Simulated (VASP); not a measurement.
# B5Ru3 (Cmmm) in VASP: further runs

The runs below take B5Ru3 through single point, with PBE.

Program: VASP 6.6.1. These are calculated values, not measurements. Logs are shortened: lines on timing, memory, paths and dates and some standing lists are left out, and cuts for length are marked.

## 1. The cell of the first run

Symmetry: Cmmm, No. 65, orthorhombic system. Conventional cell: a = 5.608 Å, b = 6.820 Å, c = 4.283 Å, α = 90.00°, β = 90.00°, γ = 90.00°. Within 2.2 Å of B (site symmetry m) lie 2 B at 1.68 to 1.76 Å and 3 Ru at 2.15 to 2.19 Å. B (site symmetry mmm) has 6 Ru at 2.14 to 2.21 Å and 4 B at 2.33 Å within 2.8 Å. Within 2.9 Å of Ru (site symmetry 2/m) lie 6 B at 2.19 to 2.21 Å and 2 Ru at 2.80 Å. Within 2.8 Å of Ru (site symmetry mmm) lie 6 B at 2.14 to 2.15 Å.

The cell was generated, and may not be a known phase.

## 2. Single point, PBE

INCAR

```
SYSTEM = B5Ru3
PREC = Accurate
ENCUT = 500
EDIFF = 1E-6
ISMEAR = 0
SIGMA = 0.2
LREAL = .FALSE.
LASPH = .TRUE.
NELM = 120
ALGO = Normal
ISIF = 2
LWAVE = .FALSE.
LCHARG = .FALSE.
GGA = PE
NBANDS = 38
GGA_COMPAT = .FALSE.
```

KPOINTS

```
regular mesh
0
G
  4 4 3
  0 0 0
```

POSCAR

```
B5Ru3
1.0
    3.4102050117     -2.8042054901      0.0000000000
    3.4102050117      2.8042054901      0.0000000000
    0.0000000000      0.0000000000      4.2825792901
B Ru
5 3
Direct
    0.1502168966      0.8497831034      0.2060558058
    0.8497831034      0.1502168966      0.2060558058
    0.8497831034      0.1502168966      0.7939441942
    0.1502168966      0.8497831034      0.7939441942
    0.5000000000      0.5000000000      0.5000000000
    0.0000000000      0.5000000000      0.5000000000
    0.5000000000      0.0000000000      0.5000000000
    0.5000000000      0.5000000000      0.0000000000
```

Potentials or basis: VASP PAW PBE potentials, release 64 (B, Ru_pv).

Launch:

```console
$ cat potpaw_PBE.64/B/POTCAR potpaw_PBE.64/Ru_pv/POTCAR > POTCAR
$ mpirun -np 1 vasp_std > vasp.out
```

OUTCAR:

```text
SYSTEM = B5Ru3
   PREC = Accurate
   ENCUT = 500
   EDIFF = 1E-6
   ISMEAR = 0
   LREAL = .FALSE.
   LASPH = .TRUE.
   NELM = 120
   ISIF = 2
   GGA = PE

 ion  position               nearest neighbor table
   1  0.150  0.850  0.206-   2 1.68   4 1.76   8 2.15   7 2.19   6 2.19
   2  0.850  0.150  0.206-   1 1.68   3 1.76   8 2.15   7 2.19   6 2.19
   3  0.850  0.150  0.794-   4 1.68   2 1.76   8 2.15   7 2.19   6 2.19
   4  0.150  0.850  0.794-   3 1.68   1 1.76   8 2.15   7 2.19   6 2.19
   5  0.500  0.500  0.500-   8 2.14   8 2.14   6 2.21   7 2.21   7 2.21   6 2.21
   6  0.000  0.500  0.500-   1 2.19   2 2.19   3 2.19   4 2.19   5 2.21   5 2.21   7 2.80   7 2.80
                             8 3.08   8 3.08   8 3.08   8 3.08
   7  0.500  0.000  0.500-   1 2.19   2 2.19   3 2.19   4 2.19   5 2.21   5 2.21   6 2.80   6 2.80
                             8 3.08   8 3.08   8 3.08   8 3.08
   8  0.500  0.500  0.000-   5 2.14   5 2.14   3 2.15   4 2.15   1 2.15   2 2.15   7 3.08   6 3.08
                             6 3.08   7 3.08   7 3.08   7 3.08   6 3.08   6 3.08

  LATTYP: Found a base centered orthorhombic cell.
 ALAT       =     5.6084109802
 B/A-ratio  =     1.2161038211
 C/A-ratio  =     0.7635994055

  Lattice vectors:

 A1 = (  -3.4102050117,  -2.8042054901,   0.0000000000)
 A2 = (   3.4102050117,  -2.8042054901,   0.0000000000)
 A3 = (   0.0000000000,   0.0000000000,   4.2825792901)

Analysis of symmetry for initial positions (statically):
=====================================================================
 Subroutine PRICEL returns:
 Original cell was already a primitive cell.

 Routine SETGRP: Setting up the symmetry group for a
 base centered orthorhombic supercell.

 Subroutine GETGRP returns: Found  8 space group operations
 (whereof  8 operations were pure point group operations)
 out of a pool of  8 trial point group operations.

The static configuration has the point symmetry D_2h.

Analysis of symmetry for dynamics (positions and initial velocities):
=====================================================================
 Subroutine PRICEL returns:
 Original cell was already a primitive cell.

 Routine SETGRP: Setting up the symmetry group for a
 base centered orthorhombic supercell.

 Subroutine GETGRP returns: Found  8 space group operations
 (whereof  8 operations were pure point group operations)
 out of a pool of  8 trial point group operations.

The dynamic configuration has the point symmetry D_2h.

 Subroutine INISYM returns: Found  8 space group operations
 (whereof  8 operations are pure point group operations),
 and found     1 'primitive' translations

----------------------------------------------------------------------------------------

                                     Primitive cell

  volume of cell :      81.9079

  direct lattice vectors                    reciprocal lattice vectors
     3.410205012 -2.804205490  0.000000000     0.146618751 -0.178303624  0.000000000
     3.410205012  2.804205490  0.000000000     0.146618751  0.178303624  0.000000000
     0.000000000  0.000000000  4.282579290     0.000000000  0.000000000  0.233504141

  length of vectors
     4.415095316  4.415095316  4.282579290     0.230844624  0.230844624  0.233504141

  position of ions in fractional coordinates (direct lattice)
     0.150216897  0.849783103  0.206055806
     0.849783103  0.150216897  0.206055806
     0.849783103  0.150216897  0.793944194
     0.150216897  0.849783103  0.793944194
     0.500000000  0.500000000  0.500000000
     0.000000000  0.500000000  0.500000000
     0.500000000  0.000000000  0.500000000
     0.500000000  0.500000000  0.000000000

  ion indices of the primitive-cell ions
   primitive index   ion index
                 1           1
                 2           2
                 3           3
                 4           4
                 5           5
                 6           6
                 7           7
                 8           8

----------------------------------------------------------------------------------------

 KPOINTS: regular mesh

Automatic generation of k-mesh.
 Grid dimensions read from file:
 generate k-points for:    4    4    3

 Generating k-lattice:

  Cartesian coordinates                     Fractional coordinates (reciprocal lattice)
     0.036654688 -0.044575906  0.000000000     0.250000000  0.000000000  0.000000000
     0.036654688  0.044575906  0.000000000     0.000000000  0.250000000  0.000000000
     0.000000000  0.000000000  0.077834714     0.000000000  0.000000000  0.333333333

  Length of vectors
     0.057711156  0.057711156  0.077834714

  Shift w.r.t. Gamma in fractional coordinates (k-lattice)
     0.000000000  0.000000000  0.000000000

 Subroutine IBZKPT returns following result:
 ===========================================

 Found     14 irreducible k-points:

 Following reciprocal coordinates:
            Coordinates               Weight
  0.000000  0.000000  0.000000      1.000000
  0.250000 -0.000000  0.000000      4.000000
  0.500000 -0.000000  0.000000      2.000000
  0.250000  0.250000  0.000000      2.000000
  0.500000  0.250000  0.000000      4.000000
 -0.250000  0.250000  0.000000      2.000000
  0.500000  0.500000  0.000000      1.000000
  0.000000  0.000000  0.333333      2.000000
  0.250000 -0.000000  0.333333      8.000000
  0.500000 -0.000000  0.333333      4.000000
  0.250000  0.250000  0.333333      4.000000
  0.500000  0.250000  0.333333      8.000000
 -0.250000  0.250000  0.333333      4.000000
  0.500000  0.500000  0.333333      2.000000
   k-points           NKPTS =     14   k-points in BZ     NKDIM =     14   number of bands    NBANDS=     38
   number of dos      NEDOS =    301   number of ions     NIONS =      8
   total plane-waves  NPLWV =  32768
   dimension x,y,z NGX =    32 NGY =   32 NGZ =   32
   dimension x,y,z NGXF=    64 NGYF=   64 NGZF=   64
   ions per type =               5   3
   NGX,Y,Z   is equivalent  to a cutoff of  12.05, 12.05, 12.42 a.u.
   NGXF,Y,Z  is equivalent  to a cutoff of  24.10, 24.10, 24.84 a.u.
 SYSTEM =  B5Ru3
   PREC   = accura    normal or accurate (medium, high low for compatibility)
   ISTART =      0    job   : 0-new  1-cont  2-samecut
   ICHARG =      2    charge: 1-file 2-atom 10-const
   ISPIN  =      1    spin polarized calculation?
   LNONCOLLINEAR =      F non collinear calculations
   LSORBIT =      F    spin-orbit coupling
   LASPH  =      T    aspherical Exc in radial PAW
   ENCUT  =  500.0 eV  36.75 Ry    6.06 a.u.   8.05  8.05  7.81*2*pi/ulx,y,z
   NELM   =    120;   NELMIN=  2; NELMDL= -5     # of ELM steps
   EDIFF  = 0.1E-05   stopping-criterion for ELM
   LREAL  =      F    real-space projection
   EDIFFG = 0.1E-04   stopping-criterion for IOM
   NSW    =      0    number of steps for IOM
   IBRION =     -1    ionic relax: 0-MD 1-quasi-New 2-CG
   NFREE  =      0    steps in history (QN), initial steepest desc. (CG)
   ISIF   =      2    stress and relaxation
   ISYM   =      2    0-nonsym 1-usesym 2-fastsym
   POTIM  = 0.5000    time-step for ionic-motion
   TEBEG  =    0.0;   TEEND  =   0.0 temperature during run
   PSTRESS=    0.0 pullay stress
   NELECT =      57.0000    total number of electrons
   NUPDOWN=      -1.0000    fix difference up-down
   EMIN   =  10.00;   EMAX   =-10.00  energy-range for DOS
   EFERMI =   0.00;   METHOD = LEGACY
   ISMEAR =     0;   SIGMA  =   0.20  broadening in eV -4-tet -1-fermi 0-gaus
   EFERMI_NEDOS =   21; number of points for ismear=-14 and -15
   IALGO  =     38    algorithm
   IMIX   =      4    mixing-type and parameters
     AMIX     =   0.40;   BMIX     =  1.00
     AMIX_MAG =   1.60;   BMIX_MAG =  1.00
  volume/ion in A,a.u.               =      10.24        69.09
  Fermi-wavevector in a.u.,A,eV,Ry     =   1.450745  2.741511 28.635668  2.104662
  Thomas-Fermi vector in A             =   2.568322
   LORBIT       =      0    0 simple, 1 ext, 2 COOP (PROOUT), +10 PAW based schemes
   GGA     = PE    functional components
   LHFCALC =     F    Hartree Fock is set to
   AEXX    =    0.0000 exact exchange contribution
   IVDW    =     0    specifies the selected vdW correction
   LEPSILON=     F    determine dielectric tensor
   LRPA    =     F    only Hartree local field effects (RPA)
 non-spin polarized calculation
 Gauss-broadening in eV      SIGMA  =   0.20
  energy-cutoff  :      500.00
  volume of cell :       81.91
 maximum number of plane-waves:      2094
   NGX = 17   NGY = 17   NGZ = 15

 number of electron      57.0000031 magnetization

 Free energy of the ion-electron system (eV)
  ---------------------------------------------------
  ext. energy  EPLUGINS =         0.00000000
  ---------------------------------------------------
  free energy    TOTEN  =       -58.22333222 eV

  energy without entropy =      -58.12805330  energy(sigma->0) =      -58.17569276

 E-fermi :   8.9136     XC(G=0): -12.5974

 val. band max:        8.8805186227   @ k =   0.5000   0.5000   0.3333
 cond. band min:       8.9863954380   @ k =   0.2500  -0.0000   0.0000
 fundamental gap:      0.1058768153
 Fermi energy:         8.9136311202

 k-point     1 :       0.0000    0.0000    0.0000
  band No.  band energies     occupation
      1     -34.5065      2.00000
      2     -34.4056      2.00000
      3     -34.0328      2.00000
      4     -33.9234      2.00000
      5     -33.8729      2.00000
      6     -33.7782      2.00000
[... 30 lines left out ...]
     37      13.8478      0.00000
     38      16.2372      0.00000

 k-point     2 :       0.2500   -0.0000    0.0000
  band No.  band energies     occupation
      1     -34.5046      2.00000
      2     -34.4026      2.00000
      3     -34.0104      2.00000
      4     -33.9273      2.00000
      5     -33.8782      2.00000
      6     -33.7460      2.00000
[... 30 lines left out ...]
     37      13.9034      0.00000
     38      15.7174      0.00000
[... 449 lines left out ...]
     37      14.8173      0.00000
     38      15.8802      0.00000

 k-point    14 :       0.5000    0.5000    0.3333
  band No.  band energies     occupation
      1     -34.5031      2.00000
      2     -34.4242      2.00000
      3     -33.9879      2.00000
      4     -33.9486      2.00000
      5     -33.8709      2.00000
      6     -33.8059      2.00000
[... 30 lines left out ...]
     37      16.1719      0.00000
     38      16.3746      0.00000

------------------------ aborting loop because EDIFF is reached ----------------------------------------

  FORCE on cell =-STRESS in cart. coord.  units (eV):
  Direction    XX          YY          ZZ          XY          YZ          ZX
  --------------------------------------------------------------------------------------
  -------------------------------------------------------------------------------------
  Total        0.0690348      0.0250883     -0.0378703      0.0000000      0.0000000      0.0000000
  in kB        1.3503704      0.4907444     -0.7407712      0.0000000      0.0000000      0.0000000
  external PRESSURE =       0.3667812 kB  Pullay stress =       0.0000000 kB

 VOLUME and BASIS-vectors are now :
 -----------------------------------------------------------------------------
  energy-cutoff  :      500.00
  volume of cell :       81.91
      direct lattice vectors                 reciprocal lattice vectors
     3.410205012 -2.804205490  0.000000000     0.146618751 -0.178303624  0.000000000
     3.410205012  2.804205490  0.000000000     0.146618751  0.178303624  0.000000000
     0.000000000  0.000000000  4.282579290     0.000000000  0.000000000  0.233504141

 POSITION                                       TOTAL-FORCE (eV/Angst)
 -----------------------------------------------------------------------------------
      3.41021      1.96173      0.88245        -0.000000     -0.000064      0.009283
      3.41021     -1.96173      0.88245        -0.000000      0.000064      0.009283
      3.41021     -1.96173      3.40013        -0.000000      0.000064     -0.009283
      3.41021      1.96173      3.40013        -0.000000     -0.000064     -0.009283
      3.41021      0.00000      2.14129         0.000000      0.000000      0.000000
      1.70510      1.40210      2.14129        -0.000000      0.000000      0.000000
      1.70510     -1.40210      2.14129        -0.000000      0.000000      0.000000
      3.41021      0.00000      0.00000         0.000000      0.000000      0.000000
 -----------------------------------------------------------------------------------
    total drift:                               -0.000000     -0.000000     -0.000000

  FREE ENERGIE OF THE ION-ELECTRON SYSTEM (eV)
  ---------------------------------------------------
  free  energy   TOTEN  =       -58.2233322159 eV

  energy  without entropy=      -58.1280532963  energy(sigma->0) =      -58.17569276
```

It took 25 s on 1 thread of Intel Xeon (Emerald Rapids), shared host; peak memory 0.18 GiB.

Results:

```yaml
Free_energy: -58.2233 eV
Pressure: 0.0 GPa
Largest_force: 0.009 eV/Å
Band_gap_on_the_k_mesh: zero (an odd number of electrons rules out a gap without spin polarisation)
```

Forces in eV/Å, atoms in the order of the input:
```
B    0.000  0.000  0.009
B    0.000  0.000  0.009
B    0.000  0.000 -0.009
B    0.000  0.000 -0.009
B    0.000  0.000  0.000
Ru   0.000  0.000  0.000
Ru   0.000  0.000  0.000
Ru   0.000  0.000  0.000
```

Stress tensor (GPa, compression positive):
```
 0.14  0.00  0.00
 0.00  0.05  0.00
 0.00  0.00 -0.07
```

Caveat: the k points lie up to 0.49 Å⁻¹ apart, too coarse for converged energies and pressures of a metal; an odd number of electrons without spin polarisation forces a metal; a magnetic or distorted state may lie lower.

## 3. Single point, PBE

This run uses another cell than the first one, of 9.14 Å³/atom.

INCAR

```
  ALGO = Normal
  EDIFF = 1E-6
  ENCUT = 500
  GGA = PE
  GGA_COMPAT = F
  ISIF = 2
  ISMEAR = 0
  LASPH = T
  LCHARG = T
  LELF = T
  LREAL = F
  LVHAR = T
  LWAVE = F
  NBANDS = 38
  NELM = 120
  PREC = Accurate
  SIGMA = 0.2
```

KPOINTS

```
k-points
0
Gamma
  4 4 5
```

POSCAR

```
B5Ru3
1.0
    3.0588878649     -3.3421146089      0.0000000000
    3.0588878649      3.3421146089      0.0000000000
    0.0000000000      0.0000000000      3.5758084106
B Ru
5 3
Direct
    0.5000000000      0.5000000000      0.0000000000
    0.0000000000      0.5000000000      0.0000000000
    0.5000000000      0.0000000000      0.0000000000
    0.2157457684      0.2157457684      0.5000000000
    0.7842542316      0.7842542316      0.5000000000
    0.0000000000      0.0000000000      0.0000000000
    0.6960401599      0.3039598401      0.5000000000
    0.3039598401      0.6960401599      0.5000000000
```

Potentials or basis: VASP PAW PBE potentials, release 64 (B, Ru_pv).

Launch:

```console
$ cat potpaw_PBE.64/B/POTCAR potpaw_PBE.64/Ru_pv/POTCAR > POTCAR
$ mpirun -np 1 vasp_std > vasp.out
```

OUTCAR:

```text
EDIFF = 1E-6
   ENCUT = 500
   GGA = PE
   ISIF = 2
   ISMEAR = 0
   LASPH = T
   LREAL = F
   NELM = 120
   PREC = Accurate

 ion  position               nearest neighbor table
   1  0.500  0.500  0.000-   7 2.22   8 2.22   7 2.22   8 2.22
   2  0.000  0.500  0.000-   6 2.27   6 2.27   8 2.38   7 2.38   8 2.38   7 2.38
   3  0.500  0.000  0.000-   6 2.27   6 2.27   8 2.38   7 2.38   8 2.38   7 2.38
   4  0.216  0.216  0.500-   7 2.18   8 2.18   6 2.22   6 2.22   8 2.42   7 2.42
   5  0.784  0.784  0.500-   7 2.18   8 2.18   6 2.22   6 2.22   8 2.42   7 2.42
   6  0.000  0.000  0.000-   4 2.22   5 2.22   4 2.22   5 2.22   2 2.27   3 2.27   2 2.27   3 2.27
[... 1074 lines left out ...]
  Total        0.0584266      0.0171474      0.2778840      0.0000000      0.0000000      0.0000000
  in kB        1.2803597      0.3757689      6.0895461      0.0000000      0.0000000      0.0000000
  external PRESSURE =       2.5818916 kB  Pullay stress =       0.0000000 kB

 VOLUME and BASIS-vectors are now :
 -----------------------------------------------------------------------------
  energy-cutoff  :      500.00
  volume of cell :       73.11
      direct lattice vectors                 reciprocal lattice vectors
     3.058887865 -3.342114609  0.000000000     0.163458100 -0.149605881  0.000000000
     3.058887865  3.342114609  0.000000000     0.163458100  0.149605881  0.000000000
     0.000000000  0.000000000  3.575808411     0.000000000  0.000000000  0.279657041

 POSITION                                       TOTAL-FORCE (eV/Angst)
 -----------------------------------------------------------------------------------
      3.05889      0.00000      0.00000         0.000000      0.000000      0.000000
      1.52944      1.67106      0.00000         0.000000      0.000000      0.000000
      1.52944     -1.67106      0.00000        -0.000000      0.000000      0.000000
      1.31988      0.00000      1.78790        -0.016823      0.000000      0.000000
      4.79789      0.00000      1.78790         0.016823      0.000000      0.000000
      0.00000      0.00000      0.00000         0.000000     -0.000000      0.000000
      3.05889     -1.31038      1.78790         0.000000     -0.016070      0.000000
      3.05889      1.31038      1.78790         0.000000      0.016070     -0.000000
 -----------------------------------------------------------------------------------
    total drift:                                0.000000      0.000000      0.000000

  FREE ENERGIE OF THE ION-ELECTRON SYSTEM (eV)
  ---------------------------------------------------
  free  energy   TOTEN  =       -58.6274229803 eV

  energy  without entropy=      -58.5715927596  energy(sigma->0) =      -58.59950787
```

OSZICAR:

```text
N       E                     dE             d eps       ncg     rms          rms(c)
DAV:   1     0.543040087558E+03    0.54304E+03   -0.31073E+04  1612   0.149E+03
DAV:   2    -0.374869068999E+02   -0.58053E+03   -0.56297E+03  1716   0.451E+02
DAV:   3    -0.625887434781E+02   -0.25102E+02   -0.24498E+02  2034   0.880E+01
DAV:   4    -0.630470420400E+02   -0.45830E+00   -0.45673E+00  1926   0.113E+01
DAV:   5    -0.630566752948E+02   -0.96333E-02   -0.96300E-02  1986   0.154E+00    0.396E+01
DAV:   6    -0.605352657282E+02    0.25214E+01   -0.47867E+01  1932   0.410E+01    0.110E+01
DAV:   7    -0.588804281353E+02    0.16548E+01   -0.13682E+01  1902   0.253E+01    0.101E+01
DAV:   8    -0.588228253849E+02    0.57603E-01   -0.29276E+00  1962   0.129E+01    0.709E+00
DAV:   9    -0.586318854793E+02    0.19094E+00   -0.72345E-01  1884   0.578E+00    0.142E+00
DAV:  10    -0.586273568848E+02    0.45286E-02   -0.46361E-02  1884   0.137E+00    0.166E-01
DAV:  11    -0.586274087168E+02   -0.51832E-04   -0.15932E-03  1896   0.263E-01    0.692E-02
DAV:  12    -0.586274250008E+02   -0.16284E-04   -0.84758E-05  2130   0.594E-02    0.336E-02
DAV:  13    -0.586274237868E+02    0.12140E-05   -0.13214E-05  1968   0.226E-02    0.682E-03
DAV:  14    -0.586274229803E+02    0.80646E-06   -0.12929E-06  1136   0.801E-03
   1 F= -.58627423E+02 E0= -.58599508E+02  d E =-.558302E-01
```

It took 55 s on 1 thread of Intel Xeon 8481C, shared host; peak memory 0.21 GiB.

Results:

```
Free energy            : -58.6274 eV
Pressure               : 0.3 GPa
Largest force          : 0.017 eV/Å
Band gap on the k mesh : zero (an odd number of electrons rules out a gap without spin polarisation)
```

Forces on the atoms (eV/Å):
```
B    0.000  0.000  0.000
B    0.000  0.000  0.000
B    0.000  0.000  0.000
B   -0.017  0.000  0.000
B    0.017  0.000  0.000
Ru   0.000  0.000  0.000
Ru   0.000 -0.016  0.000
Ru   0.000  0.016  0.000
```

Stress tensor (GPa, compression positive):
```
0.13 0.00 0.00
0.00 0.04 0.00
0.00 0.00 0.61
```

Caveat: an odd number of electrons without spin polarisation forces a metal; a magnetic or distorted state may lie lower.

The gap in the log of VASP goes by the Fermi energy; the results here count the filled bands.